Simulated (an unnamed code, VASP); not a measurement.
# One calculation of FeNi3, two programs

```
Fe Ni
1.0
     4.84469    0.00000    0.00000
    -2.42235    4.19563    0.00000
     0.00000    0.00000    2.37753
Fe Ni
1 3
Direct
  0.00000 0.00000 0.50000
  0.50000 0.00000 0.50000
  0.00000 0.50000 0.50000
  0.50000 0.50000 0.50000
```

Alike in both runs: functional PBE; k mesh 6 × 6 × 6; occupations gaussian, width 0.1 eV; collinear spin.

The unnamed code relaxed the structure, and its values are those at the end. VASP's run is a single point on that final structure, the one shown.

|  | VASP | unnamed code |
| --- | --- | --- |
| version | VASP 6.6.1 | unnamed code |
| potentials or method | VASP PAW PBE potentials, release 64 (Fe_sv, Ni_sv_GW) | scalar-relativistic, plane waves, PAW |
| plane-wave cutoff (eV) | 690 | 420 |
| valence electrons in the cell | 70 | 70 |

```tsv
	VASP	unnamed code	unnamed code less VASP
gap on the k mesh at the Fermi level (eV)	none	none	-
pressure (GPa)	-8.1	-0.1	+7.95
net moment per atom (μB)	0.17	1.02	+0.846
size of the moment on the site where the two differ most (μB)	0.06	2.68	+2.623
```

The net moments are unlike, so the other rows may belong to different states. Site moments also hang on the region over which each program counts them. A gap of «none» marks a metal or a gap that the smearing closes. The unnamed code's warnings: seeded moment not kept.

The k mesh is coarse, so the values compare programs but aren't converged.

Cost of the runs:

- unnamed code: 209 s of wall time on 1 thread of an Arm Neoverse V2, started by `dft run input.yaml --threads 1 --pin off --max-ram 2560MiB --backend cpu --events-out ev --progress --plain --runs-dir out`.

Each run was timed once on a shared host, so it is rough. The unnamed code's time covers its whole relaxation, of 13 steps. The unnamed code was a development build.
